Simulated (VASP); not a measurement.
# TePt (P-6m2) in VASP: single point with LDA+U

Aim: the single point of TePt with LDA+U.

All numbers are computed with VASP 6.6.1; they aren't measurements. Logs are shortened: lines on timing, memory, paths and dates and some standing lists are left out, and cuts for length are marked.

## 1. The cell of the first run

The structure is hexagonal, space group P-6m2 (No. 187). The conventional cell has a = 3.955 Å, b = 3.955 Å, c = 3.860 Å, α = 90.00°, β = 90.00°, γ = 120.00°. Within 4.0 Å of Pt (site symmetry -6m2) lie 6 Te at 2.99 Å and 8 Pt at 3.86 to 3.95 Å. Within 4.0 Å of Te (site symmetry -6m2) lie 6 Pt at 2.99 Å and 8 Te at 3.86 to 3.95 Å.

## 2. Single point, LDA+U

Input file INCAR:

```
PREC = Accurate ; ENCUT = 500
EDIFF = 1E-6 ; ISMEAR = 0
SIGMA = 0.05 ; LREAL = False
LASPH = True ; NELM = 200
ALGO = Normal ; ISIF = 2
LWAVE = False ; LCHARG = True
LMAXMIX = 4 ; LDAU = True
LDAUTYPE = 2 ; LDAUL = 2 -1
LDAUU = 7 0 ; LDAUJ = 0 0
LDAUPRINT = 1 ; GGA = CA
LELF = True ; LVHAR = True
NBANDS = 15 ; GGA_COMPAT = False
```

Input file KPOINTS:

```
Automatic mesh
0
Gamma
  6 6 5
```

Input file POSCAR:

```
TePt
1.0
    3.9548758500      0.0000000000      0.0000000000
   -1.9774379300      3.4250229600      0.0000000000
    0.0000000000      0.0000000000      3.8597628900
Pt Te
1 1
Direct
    0.0000000000      0.0000000000      0.0000000000
    0.6666666667      0.3333333333      0.5000000000
```

Potentials or basis: VASP PAW LDA potentials, release 64 (Pt, Te).

Launch:

```sh
$ cat potpaw_LDA.64/Pt/POTCAR potpaw_LDA.64/Te/POTCAR > POTCAR
$ mpirun -np 1 vasp_std > vasp.out
```

OUTCAR:

```text
PREC = Accurate
   ENCUT = 500
   EDIFF = 1E-6
   ISMEAR = 0
   LREAL = False
   LASPH = True
   NELM = 200
   ISIF = 2
   GGA = CA

 ion  position               nearest neighbor table
   1  0.000  0.000  0.000-   2 2.99   2 2.99   2 2.99   2 2.99   2 2.99   2 2.99
   2  0.667  0.333  0.500-   1 2.99   1 2.99   1 2.99   1 2.99   1 2.99   1 2.99

  LATTYP: Found a hexagonal cell.
 ALAT       =     3.9548758500
 C/A-ratio  =     0.9759504562

  Lattice vectors:

 A1 = (   3.9548758500,   0.0000000000,   0.0000000000)
 A2 = (  -1.9774379300,   3.4250229600,   0.0000000000)
 A3 = (   0.0000000000,   0.0000000000,   3.8597628900)

Analysis of symmetry for initial positions (statically):
=====================================================================
 Subroutine PRICEL returns:
 Original cell was already a primitive cell.

 Routine SETGRP: Setting up the symmetry group for a
 hexagonal supercell.

 Subroutine GETGRP returns: Found 12 space group operations
 (whereof 12 operations were pure point group operations)
 out of a pool of 24 trial point group operations.

The static configuration has the point symmetry D_3h.

Analysis of symmetry for dynamics (positions and initial velocities):
=====================================================================
 Subroutine PRICEL returns:
 Original cell was already a primitive cell.

 Routine SETGRP: Setting up the symmetry group for a
 hexagonal supercell.

 Subroutine GETGRP returns: Found 12 space group operations
 (whereof 12 operations were pure point group operations)
 out of a pool of 24 trial point group operations.

The dynamic configuration has the point symmetry D_3h.

 Subroutine INISYM returns: Found 12 space group operations
 (whereof 12 operations are pure point group operations),
 and found     1 'primitive' translations

----------------------------------------------------------------------------------------

[... 154 lines left out ...]
  o =  0.8370  v =  0.0000  0.0000  0.0000  0.0000  0.0000  0.0000 -0.3787  0.0000 -0.9255  0.0000      0.0000  0.0000  0.0000  0.0000  0.0000  0.0000  0.0000  0.0000  0.0000  0.0000
  o =  0.8370  v = -0.0000 -0.9255  0.0000  0.3787  0.0000  0.0000  0.0000  0.0000  0.0000  0.0000      0.0000  0.0000  0.0000  0.0000  0.0000  0.0000  0.0000  0.0000  0.0000  0.0000
  o =  0.8370  v =  0.0000  0.0000  0.0000  0.0000  0.0000 -0.0000 -0.9255  0.0000  0.3787  0.0000      0.0000  0.0000  0.0000  0.0000  0.0000  0.0000  0.0000  0.0000  0.0000  0.0000
  o =  0.9261  v =  0.0000  0.0000  0.0000  0.0000  0.0000  0.0452  0.0000 -0.0000 -0.0000  0.9990      0.0000  0.0000  0.0000  0.0000  0.0000  0.0000  0.0000  0.0000  0.0000  0.0000
  o =  0.9261  v =  0.0452  0.0000 -0.0000 -0.0000  0.9990  0.0000  0.0000  0.0000  0.0000  0.0000      0.0000  0.0000  0.0000  0.0000  0.0000  0.0000  0.0000  0.0000  0.0000  0.0000
  o =  0.9261  v =  0.0000  0.0000  0.0000  0.0000  0.0000  0.9990 -0.0000 -0.0000  0.0000 -0.0452      0.0000  0.0000  0.0000  0.0000  0.0000  0.0000  0.0000  0.0000  0.0000  0.0000
  o =  0.9261  v =  0.9990 -0.0000 -0.0000  0.0000 -0.0452  0.0000  0.0000  0.0000  0.0000  0.0000      0.0000  0.0000  0.0000  0.0000  0.0000  0.0000  0.0000  0.0000  0.0000  0.0000
  o =  0.9536  v =  0.0000  0.0000  0.0000  0.0000  0.0000 -0.0000 -0.0000 -1.0000  0.0000 -0.0000      0.0000  0.0000  0.0000  0.0000  0.0000  0.0000  0.0000  0.0000  0.0000  0.0000
  o =  0.9536  v = -0.0000 -0.0000 -1.0000  0.0000 -0.0000  0.0000  0.0000  0.0000  0.0000  0.0000      0.0000  0.0000  0.0000  0.0000  0.0000  0.0000  0.0000  0.0000  0.0000  0.0000

 number of electron      16.0000001 magnetization

 Free energy of the ion-electron system (eV)
  ---------------------------------------------------
  ext. energy  EPLUGINS =         0.00000000
  ---------------------------------------------------
  free energy    TOTEN  =        -6.14229235 eV

  energy without entropy =       -6.13868382  energy(sigma->0) =       -6.14048808

 E-fermi :   5.8754     XC(G=0): -10.4542

 val. band max:        5.8697526537   @ k =   0.1667   0.1667   0.2000
 cond. band min:       5.8887873387   @ k =   0.1667   0.0000   0.4000
 fundamental gap:      0.0190346850
 Fermi energy:         5.8754326540

 k-point     1 :       0.0000    0.0000    0.0000
  band No.  band energies     occupation
      1      -6.3981      2.00000
      2       1.6113      2.00000
      3       1.8772      2.00000
      4       1.8772      2.00000
      5       3.1300      2.00000
      6       3.1300      2.00000
      7       4.8412      2.00000
      8       6.7871      0.00000
      9       6.7871      0.00000
     10       7.0335      0.00000
     11      12.2352      0.00000
     12      12.8842      0.00000
     13      12.8842      0.00000
     14      16.1447      0.00000
[... 347 lines left out ...]
      2       0.9168      2.00000
      3       1.1263      2.00000
      4       2.2550      2.00000
      5       2.6579      2.00000
      6       3.1985      2.00000
      7       3.7802      2.00000
      8       5.1658      2.00000
      9       6.1027      0.00000
     10       6.7588      0.00000
     11       9.3646      0.00000
     12      14.5933      0.00000
     13      15.2079      0.00000
     14      17.9236      0.00000
     15      18.2655      0.00000

------------------------ aborting loop because EDIFF is reached ----------------------------------------

  FORCE on cell =-STRESS in cart. coord.  units (eV):
  Direction    XX          YY          ZZ          XY          YZ          ZX
  --------------------------------------------------------------------------------------
  -------------------------------------------------------------------------------------
  Total       -5.5227894     -5.5227894     -7.7337080      0.0000000      0.0000000      0.0000000
  in kB     -169.2435373   -169.2435378   -236.9962025      0.0000002      0.0000000      0.0000000
  external PRESSURE =    -191.8277592 kB  Pullay stress =       0.0000000 kB

 VOLUME and BASIS-vectors are now :
 -----------------------------------------------------------------------------
  energy-cutoff  :      500.00
  volume of cell :       52.28
      direct lattice vectors                 reciprocal lattice vectors
     3.954875850  0.000000000  0.000000000     0.252852438  0.145984423  0.000000000
    -1.977437930  3.425022960  0.000000000     0.000000000  0.291968846  0.000000000
     0.000000000  0.000000000  3.859762890     0.000000000  0.000000000  0.259083272

 POSITION                                       TOTAL-FORCE (eV/Angst)
 -----------------------------------------------------------------------------------
      0.00000      0.00000      0.00000         0.000000     -0.000000      0.000000
      1.97744      1.14167      1.92988        -0.000000      0.000000      0.000000
 -----------------------------------------------------------------------------------
    total drift:                               -0.000000      0.000000      0.000000

  FREE ENERGIE OF THE ION-ELECTRON SYSTEM (eV)
  ---------------------------------------------------
  free  energy   TOTEN  =        -6.1422923515 eV

  energy  without entropy=       -6.1386838170  energy(sigma->0) =       -6.14048808
```

stdout:

```text
POSCAR found type information on POSCAR PtTe
 POSCAR found :  2 types and       2 ions
 scaLAPACK will be used
 LDA part: xc-table for (Slater(with rela. corr.)+CA(PZ))
 , standard interpolation
 POSCAR, INCAR and KPOINTS ok, starting setup
 FFT: planning ... GRIDC
 FFT: planning ... GRID_SOFT
 FFT: planning ... GRID
 WAVECAR not read
 entering main loop
```

Wall time 24 s (1 thread of Intel Xeon 8481C, shared host); peak memory 0.15 GiB.

What came out:

| Item | Value |
| --- | --- |
| Free energy | -6.1423 eV |
| Pressure | -19.2 GPa |
| Band gap on the k mesh | zero (bands 8 and 9 overlap by 1.26 eV) |

Eigenvalues of the final occupation matrices:
| site | spin | trace | eigenvalues |
| --- | --- | --- | --- |
| site 1 d | 1 | 4.48 | 0.84 0.84 0.93 0.93 0.95 |
| site 1 d | 2 | 4.48 | 0.84 0.84 0.93 0.93 0.95 |

Caveat: the stress differs along the axes, from -24 to -17 GPa; spin-orbit coupling is left out, which moves the levels of the heavy elements; U without spin polarisation on a metal has little footing; the U is typed as a test and isn't derived for this compound.
